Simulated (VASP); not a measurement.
Wanted: the native input for a VASP 6.6.1 run.

- Task: single point
- Functional: PBE
- Potentials or basis: VASP PAW PBE potentials, release 64 (Pd, O, Ag)
- Cutoff: 520 eV
- k mesh: 4 × 3 × 3
- Occupations: fermi-dirac, width 0.05 eV
- Spin: no spin polarisation
- Dipole correction: no
- Further INCAR settings: ALGO = Normal; EDIFF = 1e-06; NBANDS = 30

The structure of Ag2PdO2 lies in POSCAR:

```
Ag2PdO2
1.0
    3.8152720000      0.4204260000     -0.4958520000
   -0.1275460000      4.3559710000     -0.2919040000
   -0.1396730000      0.1029440000      4.6634380000
Pd O Ag
1 2 2
Direct
    0.6396246553      0.3098918215      0.4632360990
    0.5459379212      0.9302963203      0.8292733016
    0.7140320706      0.6836307696      0.2268956479
    0.0545042462      0.2178257771      0.0609188447
    0.1688190340      0.8221586092      0.4838264478
```

One way to write it, as run:

INCAR

```
PREC = Accurate ; ENCUT = 520
EDIFF = 1E-6 ; ISMEAR = -1
SIGMA = 0.05 ; LREAL = F
LASPH = T ; NELM = 60
ALGO = Normal ; ISIF = 2
LWAVE = F ; LCHARG = T
GGA = PE ; LELF = T
LVHAR = T ; NBANDS = 30
```

KPOINTS

```
regular mesh
0
Gamma
  4 3 3
```

Potentials or basis: VASP PAW PBE potentials, release 64 (Pd, O, Ag).

Launch:

```bash
$ cat potpaw_PBE.64/Pd/POTCAR potpaw_PBE.64/O/POTCAR potpaw_PBE.64/Ag/POTCAR > POTCAR
$ mpirun -np 1 vasp_std > vasp.out
```

Results of the run:

```yaml
Pressure: -2.2 GPa
Largest_force: 1.994 eV/Å
Band_gap_on_the_k_mesh: zero (bands 22 and 23 overlap by 0.17 eV)
```

Caveat: the k points lie up to 0.48 Å⁻¹ apart.

Run time: 53 s on 1 thread of Oxide Virtual Turin-like Processor (shared host), peak memory 0.17 GiB.
